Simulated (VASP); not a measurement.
Write the native input for VASP 6.6.1 that does the following.

- Task: single point
- Functional: PBE
- Potentials or basis: VASP PAW PBE potentials, release 64 (Al, N)
- Cutoff: 520 eV
- k mesh: 9 × 9 × 1
- Occupations: gaussian, width 0.02 eV
- Spin: no spin polarisation
- Dipole correction: yes
- Further INCAR settings: ALGO = Normal; EDIFF = 1e-06; NBANDS = 11; NELMDL = -8

The structure of AlN lies in POSCAR:

```
AlN
1.0
    3.2830000000      0.0000000000      0.0000000000
   -1.6415000000      2.8431614006      0.0000000000
    0.0000000000      0.0000000000     28.0000000000
Al N
1 1
Direct
    0.3333333333      0.6666666667      0.5051071429
    0.6666666667      0.3333333333      0.4948928571
```

These files were run (other wordings do the same):

INCAR

```
SYSTEM = AlN
PREC = Accurate
ENCUT = 520
EDIFF = 1E-6
ISMEAR = 0
SIGMA = 0.02
LREAL = .False.
LASPH = .True.
NELM = 120
ALGO = Normal
ISIF = 2
LWAVE = .False.
LCHARG = .False.
LDIPOL = .True.
IDIPOL = 3
DIPOL = 0.5 0.5 0.500
GGA = PE
NBANDS = 11
GGA_COMPAT = .False.
NELMDL = -8
```

KPOINTS

```
regular mesh
0
Gamma
  9 9 1
  0 0 0
```

Potentials or basis: VASP PAW PBE potentials, release 64 (Al, N).

Command:

```bash
$ cat potpaw_PBE.64/Al/POTCAR potpaw_PBE.64/N/POTCAR > POTCAR
$ mpirun -np 1 vasp_std > vasp.out
```

Results of the run:

```json
{
 "Largest force": "1.783 eV/Å",
 "Band gap on the k mesh": "2.08 eV (least direct gap 2.75 eV)"
}
```

Wall time 77 s on 1 thread of Intel(R) Xeon(R) Processor (Emerald Rapids), with other jobs on the host, peak memory 0.33 GiB.
